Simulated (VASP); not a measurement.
# W12C12SO2 in VASP: single point with PBE+D3(BJ)

Aim: the single point of W12C12SO2 with PBE+D3(BJ).

Everything below comes from runs of VASP 6.6.1. Logs are shortened: lines on timing, memory, paths and dates and some standing lists are left out, and cuts for length are marked.

## (1) The cell of the first run

The cell holds a slab with vacuum, 27 atoms: a = 5.665 Å, b = 5.804 Å, c = 26.195 Å, α = 90.00°, β = 90.00°, γ = 90.00°.

## (2) Single point, PBE+D3(BJ)

Input file INCAR:

```
SYSTEM = W12C12SO2
PREC     = Accurate       ! precision mode
ENCUT    = 520            ! plane-wave cutoff, eV
EDIFF    = 1E-6           ! SCF threshold, eV
ISMEAR   = 0              ! smearing method
SIGMA    = 0.1            ! smearing width, eV
LREAL    = .False.        ! projectors in reciprocal space
LASPH    = .True.         ! aspherical terms in the spheres
NELM     = 120            ! most SCF steps
ALGO     = Normal         ! electronic algorithm
ISIF     = 2              ! what is computed and relaxed
LWAVE    = .False.        ! write WAVECAR
LCHARG   = .True.         ! write CHGCAR
LDIPOL   = .True.       
IDIPOL   = 3            
DIPOL    = 0.5 0.5 0.439
GGA      = PE             ! functional
IVDW     = 12             ! dispersion correction
LELF     = .True.         ! ELF
LVHAR    = .True.       
LVACPOTAV= .True.       
NBANDS   = 136            ! bands
GGA_COMPAT= .False.      
NELMDL   = -8
```

Input file KPOINTS:

```
regular mesh
0
Gamma
  4 3 1
  0 0 0
```

Input file POSCAR:

```
W12C12SO2
1.0
    5.6653313023      0.0000000000      0.0000000000
    0.0000000000      5.8038113749      0.0000000000
    0.0000000000      0.0000000000     26.1946561044
C W O S
12 12 2 1
Direct
    0.2500000000      0.0000000000      0.3054058037
    0.2500000000      0.5000000000      0.3054058037
    0.7500000000      0.0000000000      0.3054058037
    0.7500000000      0.5000000000      0.3054058037
    0.2500000000      0.7500000000      0.4013461373
    0.2500000000      0.2500000000      0.4013461373
    0.7500000000      0.7500000000      0.4013461373
    0.7500000000      0.2500000000      0.4013461373
    0.2471162356      0.4999960869      0.4988682237
    0.2502279715     -0.0000059755      0.4986943793
    0.7526350438      0.4999888582      0.4977508595
    0.7485965606     -0.0000085594      0.4966856200
    0.0000000000      0.7500000000      0.3373859149
    0.0000000000      0.2500000000      0.3373859149
    0.5000000000      0.7500000000      0.3373859149
    0.5000000000      0.2500000000      0.3373859149
    0.0000703619      0.4999986088      0.4329921173
    0.0005236158     -0.0000004785      0.4341936757
    0.5001786727      0.5000009751      0.4336257282
    0.4994486993      0.0000005648      0.4339145512
    0.0008931662      0.2608429294      0.5303626860
    0.0008907288      0.7391469673      0.5303619602
    0.4986523820      0.2485762424      0.5288072919
    0.4986477963      0.7514097594      0.5288098664
   -0.3841300980      0.0000435014      0.6484273280
   -0.0259692341      0.0000119863      0.5885116423
   -0.3291291118      0.0000759069      0.5939497358
```

Potentials or basis: VASP PAW PBE potentials, release 64 (C, W_sv, O, S).

Command:

```console
$ cat potpaw_PBE.64/C/POTCAR potpaw_PBE.64/W_sv/POTCAR potpaw_PBE.64/O/POTCAR potpaw_PBE.64/S/POTCAR > POTCAR
$ mpirun -np 1 vasp_std > vasp.out
```

OUTCAR:

```text
SYSTEM = W12C12SO2
   PREC = Accurate
   ENCUT = 520
   EDIFF = 1E-6
   ISMEAR = 0
   LREAL = .False.
   LASPH = .True.
   NELM = 120
   ISIF = 2
   GGA = PE
   IVDW = 12
   NELMDL = -8
 IVDW          = 12

 ion  position               nearest neighbor table
   1  0.250  0.000  0.305-  13 2.19  14 2.19  15 2.19  16 2.19
   2  0.250  0.500  0.305-  13 2.19  14 2.19  15 2.19  16 2.19
   3  0.750  0.000  0.305-  13 2.19  14 2.19  15 2.19  16 2.19
   4  0.750  0.500  0.305-  13 2.19  14 2.19  15 2.19  16 2.19
   5  0.250  0.750  0.401-  17 2.19  15 2.19  13 2.19  19 2.20  20 2.20  18 2.20
   6  0.250  0.250  0.401-  17 2.19  16 2.19  14 2.19  19 2.20  20 2.20  18 2.20
   7  0.750  0.750  0.401-  17 2.19  15 2.19  13 2.19  19 2.20  20 2.20  18 2.20
   8  0.750  0.250  0.401-  17 2.19  16 2.19  14 2.19  19 2.20  20 2.20  18 2.20
   9  0.247  0.500  0.499-  22 2.13  21 2.13  24 2.19  23 2.19  17 2.22  19 2.23
  10  0.250  1.000  0.499-  23 2.16  24 2.16  18 2.20  20 2.21  22 2.23  21 2.23
  11  0.753  0.500  0.498-  21 2.15  22 2.15  17 2.20  23 2.20  24 2.20  19 2.21
  12  0.749  1.000  0.497-  20 2.17  18 2.17  23 2.19  24 2.19  22 2.26  21 2.26
  13  0.000  0.750  0.337-   1 2.19   2 2.19   3 2.19   4 2.19   5 2.19   7 2.19  15 2.83  15 2.83
                            17 2.89  14 2.90  14 2.90  18 2.92
  14  0.000  0.250  0.337-   1 2.19   2 2.19   3 2.19   4 2.19   6 2.19   8 2.19  16 2.83  16 2.83
                            17 2.89  13 2.90  13 2.90  18 2.92
  15  0.500  0.750  0.337-   1 2.19   2 2.19   3 2.19   4 2.19   5 2.19   7 2.19  13 2.83  13 2.83
[... 4 lines left out ...]
                            14 2.89  13 2.89  18 2.90  18 2.90  22 2.90  21 2.90
  18  0.001  1.000  0.434-  12 2.17   5 2.20   6 2.20  10 2.20   7 2.20   8 2.20  20 2.83  20 2.84
                            17 2.90  17 2.90  13 2.92  14 2.92  21 2.94  22 2.94
  19  0.500  0.500  0.434-   7 2.20   8 2.20   5 2.20   6 2.20  11 2.21   9 2.23  17 2.83  17 2.83
                            23 2.89  24 2.89  20 2.90  20 2.90  15 2.91  16 2.91
  20  0.499  0.000  0.434-  12 2.17   6 2.20   5 2.20   8 2.20   7 2.20  10 2.21  18 2.83  18 2.84
                            23 2.87  24 2.87  19 2.90  19 2.90  16 2.92  15 2.92
  21  0.001  0.261  0.530-   9 2.13  11 2.15  26 2.15  10 2.23  12 2.26  22 2.78  23 2.82  23 2.85
                            17 2.90  27 2.93  18 2.94  22 3.03
  22  0.001  0.739  0.530-   9 2.13  11 2.15  26 2.15  10 2.23  12 2.26  21 2.78  24 2.82  24 2.85
                            17 2.90  27 2.93  18 2.94  21 3.03
  23  0.499  0.249  0.529-  10 2.16   9 2.19  12 2.19  11 2.20  27 2.44  21 2.82  21 2.85  20 2.87
                            24 2.89  19 2.89  24 2.92
  24  0.499  0.751  0.529-  10 2.16   9 2.19  12 2.19  11 2.20  27 2.44  22 2.82  22 2.85  20 2.87
                            23 2.89  19 2.89  23 2.92
  25  0.616  0.000  0.648-  27 1.46
  26  0.974  0.000  0.589-  27 1.72  21 2.15  22 2.15
  27  0.671  0.000  0.594-  25 1.46  26 1.72  23 2.44  24 2.44  21 2.93  22 2.93

  LATTYP: Found a simple orthorhombic cell.
 ALAT       =     5.6653313023
 B/A-ratio  =     1.0244434200
 C/A-ratio  =     4.6236759523

  Lattice vectors:

 A1 = (   5.6653313023,   0.0000000000,   0.0000000000)
 A2 = (   0.0000000000,   5.8038113749,   0.0000000000)
 A3 = (   0.0000000000,   0.0000000000,  26.1946561044)

Analysis of symmetry for initial positions (statically):
=====================================================================
 Subroutine PRICEL returns:
 Original cell was already a primitive cell.

 Routine SETGRP: Setting up the symmetry group for a
 simple orthorhombic supercell.

 Subroutine GETGRP returns: Found  1 space group operations
 (whereof  1 operations were pure point group operations)
 out of a pool of  8 trial point group operations.

The static configuration has the point symmetry C_1 .

Analysis of symmetry for dynamics (positions and initial velocities):
=====================================================================
 Subroutine PRICEL returns:
 Original cell was already a primitive cell.

 Routine SETGRP: Setting up the symmetry group for a
 simple orthorhombic supercell.

 Subroutine GETGRP returns: Found  1 space group operations
 (whereof  1 operations were pure point group operations)
 out of a pool of  8 trial point group operations.

The dynamic configuration has the point symmetry C_1 .

 Subroutine INISYM returns: Found  1 space group operations
 (whereof  1 operations are pure point group operations),
 and found     1 'primitive' translations

----------------------------------------------------------------------------------------

                                     Primitive cell

  volume of cell :     861.2938

  direct lattice vectors                    reciprocal lattice vectors
[... 70 lines left out ...]
Automatic generation of k-mesh.
 Grid dimensions read from file:
 generate k-points for:    4    3    1

 Generating k-lattice:

  Cartesian coordinates                     Fractional coordinates (reciprocal lattice)
     0.044128046  0.000000000  0.000000000     0.250000000  0.000000000  0.000000000
     0.000000000  0.057433523  0.000000000     0.000000000  0.333333333  0.000000000
     0.000000000  0.000000000  0.038175725     0.000000000  0.000000000  1.000000000

  Length of vectors
     0.044128046  0.057433523  0.038175725

  Shift w.r.t. Gamma in fractional coordinates (k-lattice)
     0.000000000  0.000000000  0.000000000

 Subroutine IBZKPT returns following result:
 ===========================================

 Found      7 irreducible k-points:

 Following reciprocal coordinates:
            Coordinates               Weight
  0.000000  0.000000  0.000000      1.000000
  0.250000  0.000000  0.000000      2.000000
  0.500000  0.000000  0.000000      1.000000
  0.000000  0.333333  0.000000      2.000000
  0.250000  0.333333  0.000000      2.000000
  0.250000 -0.333333  0.000000      2.000000
  0.500000  0.333333  0.000000      2.000000
   k-points           NKPTS =      7   k-points in BZ     NKDIM =      7   number of bands    NBANDS=    136
   number of dos      NEDOS =    301   number of ions     NIONS =     27
   total plane-waves  NPLWV = 395136
   dimension x,y,z NGX =    42 NGY =   48 NGZ =  196
   dimension x,y,z NGXF=    84 NGYF=   96 NGZF=  392
   ions per type =              12  12   2   1
   NGX,Y,Z   is equivalent  to a cutoff of  12.32, 13.75, 12.44 a.u.
   NGXF,Y,Z  is equivalent  to a cutoff of  24.65, 27.50, 24.88 a.u.
 SYSTEM =  W12C12SO2
   PREC   = accura    normal or accurate (medium, high low for compatibility)
   ISTART =      0    job   : 0-new  1-cont  2-samecut
   ICHARG =      2    charge: 1-file 2-atom 10-const
   ISPIN  =      1    spin polarized calculation?
   LNONCOLLINEAR =      F non collinear calculations
   LSORBIT =      F    spin-orbit coupling
   LASPH  =      T    aspherical Exc in radial PAW
   ENCUT  =  520.0 eV  38.22 Ry    6.18 a.u.  10.53 10.79 48.70*2*pi/ulx,y,z
   NELM   =    120;   NELMIN=  2; NELMDL= -8     # of ELM steps
   EDIFF  = 0.1E-05   stopping-criterion for ELM
   LREAL  =      F    real-space projection
   EDIFFG = 0.1E-04   stopping-criterion for IOM
   NSW    =      0    number of steps for IOM
   IBRION =     -1    ionic relax: 0-MD 1-quasi-New 2-CG
   NFREE  =      0    steps in history (QN), initial steepest desc. (CG)
   ISIF   =      2    stress and relaxation
   ISYM   =      2    0-nonsym 1-usesym 2-fastsym
   POTIM  = 0.5000    time-step for ionic-motion
   TEBEG  =    0.0;   TEEND  =   0.0 temperature during run
   PSTRESS=    0.0 pullay stress
   NELECT =     234.0000    total number of electrons
   NUPDOWN=      -1.0000    fix difference up-down
   EMIN   =  10.00;   EMAX   =-10.00  energy-range for DOS
   EFERMI =   0.00;   METHOD = LEGACY
   ISMEAR =     0;   SIGMA  =   0.10  broadening in eV -4-tet -1-fermi 0-gaus
   EFERMI_NEDOS =   21; number of points for ismear=-14 and -15
   IALGO  =     38    algorithm
   IMIX   =      4    mixing-type and parameters
     AMIX     =   0.40;   BMIX     =  1.00
     AMIX_MAG =   1.60;   BMIX_MAG =  1.00
  volume/ion in A,a.u.               =      31.90       215.27
  Fermi-wavevector in a.u.,A,eV,Ry     =   1.060302  2.003681 15.296226  1.124241
  Thomas-Fermi vector in A             =   2.195678
   LORBIT       =      0    0 simple, 1 ext, 2 COOP (PROOUT), +10 PAW based schemes
   GGA     = PE    functional components
   LHFCALC =     F    Hartree Fock is set to
   AEXX    =    0.0000 exact exchange contribution
   IVDW    =    12    specifies the selected vdW correction
   LEPSILON=     F    determine dielectric tensor
   LRPA    =     F    only Hartree local field effects (RPA)
 non-spin polarized calculation
 Gauss-broadening in eV      SIGMA  =   0.10
  energy-cutoff  :      520.00
  volume of cell :      861.29
 maximum number of plane-waves:     23256
   NGX = 21   NGY = 21   NGZ = 97

 dipolmoment           0.000000      0.000000     -0.003941 electrons x Angstroem

 number of electron     233.9999994 magnetization

 dipolmoment           0.000000      0.000000      0.080135 electrons x Angstroem

 Free energy of the ion-electron system (eV)
  ---------------------------------------------------
  ext. energy  EPLUGINS =         0.00000000
  ---------------------------------------------------
  free energy    TOTEN  =      -273.60524882 eV

  energy without entropy =     -273.55437522  energy(sigma->0) =     -273.57981202

 E-fermi :  -0.5613     XC(G=0):  -5.1239

 val. band max:       -0.5622503557   @ k =   0.0000   0.3333   0.0000
 cond. band min:      -0.5343038197   @ k =   0.2500   0.0000   0.0000
 fundamental gap:      0.0279465361
 Fermi energy:        -0.5612902157

 k-point     1 :       0.0000    0.0000    0.0000
  band No.  band energies     occupation
      1     -75.0507      2.00000
      2     -75.0157      2.00000
      3     -74.7224      2.00000
      4     -74.6796      2.00000
      5     -74.6456      2.00000
      6     -74.6352      2.00000
[... 913 lines left out ...]
    128       1.7334      0.00000
    129       1.8610      0.00000
 [bands above 129 left out]

------------------------ aborting loop because EDIFF is reached ----------------------------------------

 Edisp (eV)   -8.37197

 E8    (eV) :    -3.9122

  FORCE on cell =-STRESS in cart. coord.  units (eV):
  Direction    XX          YY          ZZ          XY          YZ          ZX
  --------------------------------------------------------------------------------------
  -------------------------------------------------------------------------------------
  Total     -13.85997   -15.07973    -7.14166     0.00040    -0.00338     0.08998
  in kB     -25.78229   -28.05129   -13.28491     0.00074    -0.00629     0.16738
  external pressure =      -22.37 kB  Pullay stress =        0.00 kB

 VOLUME and BASIS-vectors are now :
 -----------------------------------------------------------------------------
  energy-cutoff  :      520.00
  volume of cell :      861.29
      direct lattice vectors                 reciprocal lattice vectors
     5.665331302  0.000000000  0.000000000     0.176512184  0.000000000  0.000000000
     0.000000000  5.803811375  0.000000000     0.000000000  0.172300569  0.000000000
     0.000000000  0.000000000 26.194656104     0.000000000  0.000000000  0.038175725

 POSITION                                       TOTAL-FORCE (eV/Angst)
 -----------------------------------------------------------------------------------
      1.41633      0.00000      8.00000        -0.024388      0.000026      2.471893
      1.41633      2.90191      8.00000         0.022652      0.000031      2.479452
      4.24900      0.00000      8.00000         0.014230     -0.000016      2.479755
      4.24900      2.90191      8.00000        -0.018159     -0.000005      2.487975
      1.41633      4.35286     10.51312        -0.009543     -0.034633      0.072482
      1.41633      1.45095     10.51312        -0.009623      0.034736      0.072488
[... 19 lines left out ...]
      5.51821      0.00007     15.41586        -0.026164      0.000353      0.074297
      3.80071      0.00044     15.55831        -0.030457     -0.004896      0.248635
 -----------------------------------------------------------------------------------
    total drift:                               -0.000560      0.000008      0.001623

  FREE ENERGIE OF THE ION-ELECTRON SYSTEM (eV)
  ---------------------------------------------------
  free  energy   TOTEN  =      -281.9772162806 eV

  energy  without entropy=     -281.9263426787  energy(sigma->0) =     -281.95177948

 vacuum level on the upper side and lower side of the slab         5.786         5.345
```

Wall time 56 min (1 thread of Intel Xeon Platinum 8488C (Sapphire Rapids), shared host); peak memory 1.2 GiB.

What came out:

```
Free energy                : -281.9772 eV
Largest force              : 2.601 eV/Å
Band gap on the k mesh     : zero (bands 117 and 118 overlap by 0.75 eV)
Dispersion energy per atom : -0.310 eV
```

Forces on the atoms (eV/Å):
```
C   -0.024  0.000  2.472
C    0.023  0.000  2.479
C    0.014  0.000  2.480
C   -0.018  0.000  2.488
C   -0.010 -0.035  0.072
C   -0.010  0.035  0.072
C    0.021  0.031  0.035
C    0.021 -0.031  0.035
C    0.008  0.000 -0.003
C   -0.008  0.000  0.004
C    0.000  0.001 -0.001
C    0.003  0.000  0.004
W    0.005  0.063 -2.600
W    0.005 -0.063 -2.600
W   -0.013  0.022 -2.582
W   -0.013 -0.023 -2.582
W    0.000  0.000  0.001
W    0.001  0.000  0.003
W    0.001  0.000  0.007
W   -0.007  0.000 -0.002
W    0.017  0.043  0.004
W    0.015 -0.043  0.005
W   -0.010  0.025  0.036
W   -0.007 -0.022  0.037
O    0.042  0.001 -0.189
O   -0.026  0.000  0.074
S   -0.030 -0.005  0.249
```

Caveat: the k points lie up to 0.36 Å⁻¹ apart, too coarse for converged energies and pressures of a metal; spin-orbit coupling is left out, which moves the levels of the heavy elements.

The gap in the log of VASP goes by the Fermi energy; the results here count the filled bands.